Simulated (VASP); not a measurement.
LiNbO3: single point with LDA

LiNbO3:

```xyz
10
Lattice="2.5728 1.4854 4.6198 -2.5728 1.4854 4.6198 0.0000 -2.9709 4.6198" Properties=species:S:1:pos:R:3 pbc="T T T"
Li    0.0000    0.0000    4.9438
Li    0.0000    0.0000    8.9155
Nb    0.0000    0.0000    1.9974
Nb    0.0000    0.0000   11.8620
O    -1.0193    1.6792    8.0229
O    -0.8753   -1.6824    8.0229
O     1.8946    0.0832    8.0229
O     1.0193   -1.5992    5.8365
O     0.8753    1.6824    5.8365
O    -1.8946   -0.0832    5.8365
```

This cell differs from its parent crystal: atom 5 (O) moved +0.080 Å along Cartesian [0 1 0].

```
Program                : VASP 6.6.1
Task                   : single point
Functional             : LDA
Potentials or basis    : VASP PAW LDA potentials, release 64 (Li_sv, Nb_sv, O)
Cutoff                 : 520 eV
k mesh                 : 6 × 6 × 6
Occupations            : gaussian, width 0.05 eV
Spin                   : no spin polarisation
Dipole correction      : no
Further INCAR settings : ALGO = Normal; EDIFF = 1e-06; NBANDS = 45
```

```
Largest force          : 1.652 eV/Å
Band gap on the k mesh : 3.97 eV (least direct gap 3.99 eV)
```

Forces in eV/Å, atoms in the order of the input:
```
Li  -0.036  0.010  0.008
Li   0.033 -0.030  0.030
Nb  -0.208  0.100 -0.058
Nb   0.636  0.801 -0.495
O   -0.682 -1.338  0.686
O    0.137  0.005  0.061
O    0.025  0.293  0.074
O   -0.018  0.065 -0.195
O    0.032 -0.056 -0.020
O    0.082  0.151 -0.090
```

Levels at points of the mesh, in eV from the valence-band top:
```tsv
k point	band 30	band 31	band 32	band 33	band 34	band 35	band 36	band 37	band 38	band 39
(0.00, 0.00, 0.00)	-0.56	-0.47	-0.36	-0.25	-0.23	4.43	4.80	4.94	4.97	5.18
(0.50, 0.00, 0.00)	-0.64	-0.43	-0.27	-0.22	-0.16	4.05	4.10	4.80	5.05	5.50
(0.00, 0.50, 0.00)	-0.68	-0.43	-0.31	-0.18	-0.11	3.98	4.16	4.81	5.07	5.47
(0.00, 0.00, 0.50)	-0.67	-0.39	-0.28	-0.21	-0.14	4.04	4.09	4.75	5.07	5.50
(0.50, 0.50, 0.00)	-0.84	-0.46	-0.33	-0.25	-0.10	4.03	4.54	4.76	5.01	5.49
(0.50, 0.00, 0.50)	-0.82	-0.39	-0.35	-0.25	-0.09	3.98	4.54	4.77	5.10	5.46
(0.00, 0.50, 0.50)	-0.89	-0.41	-0.38	-0.23	-0.07	4.02	4.49	4.79	5.05	5.44
(0.50, 0.50, 0.50)	-0.47	-0.41	-0.39	-0.37	-0.31	4.39	4.96	4.98	5.15	5.22
```

Run time: 19 min on 1 thread of Intel Xeon 8259CL (shared host), peak memory 0.51 GiB.

Caveat: the cell differs from its parent crystal (atom 5 (O) moved +0.080 Å along Cartesian [0 1 0]); forces of over 1 eV/Å act on the atoms, so gaps and moduli don't describe the material at rest. A k mesh can miss the band edges.
